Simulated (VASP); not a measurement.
A run of VASP 6.6.1:

File INCAR:

```
PREC = Accurate
ENCUT = 500
EDIFF = 1E-6
ISMEAR = 0
SIGMA = 0.2
LREAL = False
LASPH = True
NELM = 120
ALGO = Normal
ISIF = 2
LWAVE = False
LCHARG = False
GGA = PE
NBANDS = 31
GGA_COMPAT = False
```

The input KPOINTS:

```
Automatic mesh
0
Gamma
  3 3 3
```

Contents of POSCAR:

```
GeSe5
1.0
    5.8213482349      0.0000000000      0.0000000000
   -2.9106741174      5.0414354557      0.0000000000
    0.0000000000      0.0000000000      4.6790742627
Ge Se
1 5
Direct
    0.0000000000      0.0000000000      0.0000000000
    0.5000000000      0.0000000000      0.5000000000
    0.5000000000      0.5000000000      0.5000000000
    0.0000000000      0.5000000000      0.5000000000
    0.3333333333      0.6666666667      0.0000000000
    0.6666666667      0.3333333333      0.0000000000
```

Potentials or basis: VASP PAW PBE potentials, release 64 (Ge_d, Se).

Run with:

```console
$ cat potpaw_PBE.64/Ge_d/POTCAR potpaw_PBE.64/Se/POTCAR > POTCAR
$ mpirun -np 1 vasp_std > vasp.out
```

Hardware: 1 thread of Intel Xeon 8481C (shared host).

Task: Estimate the wall time of this run.

Result: Wall time 27 s on 1 thread of Intel Xeon 8481C (shared host), peak memory 0.24 GiB. Counts: scf iterations 14, k points 6.
